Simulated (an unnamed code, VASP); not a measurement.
## Be2C in VASP and in the unnamed code

The input INCAR:

```
  PREC = Accurate
  ENCUT = 600
  EDIFF = 1E-6
  ISMEAR = -1
  SIGMA = 0.05
  LREAL = False
  LASPH = True
  NELM = 120
  ALGO = Normal
  ISIF = 2
  LWAVE = False
  LCHARG = False
  GGA = PE
  NBANDS = 11
  GGA_COMPAT = False
```

File KPOINTS:

```
regular mesh
0
Gamma
  11 11 11
```

POSCAR

```
Be2C
1.0
    0.0000000000      2.2074617605      2.2074617605
    2.2074617605      0.0000000000      2.2074617605
    2.2074617605      2.2074617605      0.0000000000
C Be
1 2
Direct
    0.0000000000      0.0000000000      0.0000000000
    0.7500000000      0.7500000000      0.7500000000
    0.2500000000      0.2500000000      0.2500000000
```

Contents of input.yaml:

```yaml
crystal:
  lattice:
    - [0.0, 2.2074617605, 2.2074617605]
    - [2.2074617605, 0.0, 2.2074617605]
    - [2.2074617605, 2.2074617605, 0.0]
  atoms:
    - { symbol: C, position: [0.0, 0.0, 0.0] }
    - { symbol: Be, position: [0.75, 0.75, 0.75] }
    - { symbol: Be, position: [0.25, 0.25, 0.25] }
kpoints:
  mp_grid: { grid: [11, 11, 11] }
scf:
  occupations: { method: fermi_dirac, width: 0.05 }
hamiltonian:
  xc: pbe
  pseudopotentials: { kind: all_electron, lapw: { basis_error: 0.001 } }
output:
  forces: true
  stress: true
  eigenvalues: true
```

Change from the starting cell: volume scaled by 1.06.

Alike in both runs: task single point; functional PBE; k mesh 11 × 11 × 11; occupations fermi-dirac, width 0.05 eV; no spin polarisation.

```csv
,VASP,unnamed code
version,VASP 6.6.1,unnamed code
potentials or method,"VASP PAW PBE potentials, release 64 (C, Be), cutoff 600 eV","all-electron LAPW, scalar-relativistic"
```

```tsv
	VASP	unnamed code	unnamed code less VASP
gap on the k mesh at the Fermi level (eV)	1.23	1.23	+0.010
least direct gap on the mesh (eV)	4.02	4.02	+0.003
pressure (GPa)	-10.6	-10.9	-0.29
```

The unnamed code ran all-electron here, and VASP with PAW potentials.

Cost of the runs:

|  | VASP | unnamed code |
| --- | --- | --- |
| wall time | not given | 2.8 s |
| run on | 1 core | 2 threads |
| processor | Intel Xeon 6975P-C (Granite Rapids) | Arm Neoverse V1 |
| launch command | `mpirun -np 1 vasp_std > vasp.out` | `dft run input.yaml --threads 2 --pin off --max-ram 6144MiB --backend cpu --events-out ev --progress --plain --runs-dir out` |

Each time is that of a single run on a shared host, so it is rough. A run may also have computed things that aren't shown. The unnamed code was a development build.
